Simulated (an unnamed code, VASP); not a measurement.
## MoS2 in VASP and in the unnamed code

```xyz
9
Lattice="3.1843 0.0000 0.0000 -1.5921 2.7577 0.0000 0.0000 0.0000 28.4188" Properties=species:S:1:pos:R:3 pbc="T T T"
Mo    1.5921    0.9192    0.0000
Mo    0.0000    1.8384   22.0733
Mo    0.0000    1.8384    6.4955
S     0.0000    1.8384    1.5527
S     1.5921    0.9192   23.4762
S     1.5921    0.9192    8.0476
S     0.0000    1.8384   26.8661
S     1.5921    0.9192   20.3712
S     1.5921    0.9192    4.9427
```

Alike in both runs: task single point; functional r2SCAN; k mesh 12 × 12 × 1; occupations gaussian, width 0.05 eV; no spin polarisation.

|  | VASP | unnamed code |
| --- | --- | --- |
| version | VASP 6.6.1 | unnamed code |
| potentials or method | VASP PAW PBE potentials, release 64 (Mo_sv, S) | scalar-relativistic, plane waves, PAW |
| plane-wave cutoff (eV) | 520 | 500 |
| valence electrons in the cell | 78 | 78 |

|  | VASP | unnamed code | unnamed code less VASP |
| --- | --- | --- | --- |
| gap on the k mesh at the Fermi level (eV) | 0.86 | 0.84 | -0.019 |
| least direct gap on the mesh (eV) | 1.54 | 1.53 | -0.011 |
| rms of the force components (eV/Å) | 1.089 | 1.089 | +0.0009 |

VASP's potentials were made for PBE, not for r2SCAN. Atom by atom the forces differ by 0.002 eV/Å (rms over components). With one functional, cell and mesh, what is left measures potentials, basis and numerics.

Run times:

|  | VASP | unnamed code |
| --- | --- | --- |
| wall time | not given | 23 s |
| run on | 1 core | 2 threads |
| processor | virtual AMD Turin | virtual AMD Turin (Zen 5) |
| launch command | `mpirun -np 1 vasp_std > vasp.out` | `dft run input.yaml --threads 2 --pin off --max-ram 5120MiB --backend cpu --events-out ev --progress --plain --runs-dir out` |

Each run was timed once on a host shared with other jobs, which can slow it. A time includes anything else that the run computed. The unnamed code was a development build. These times show the scale of the cost.
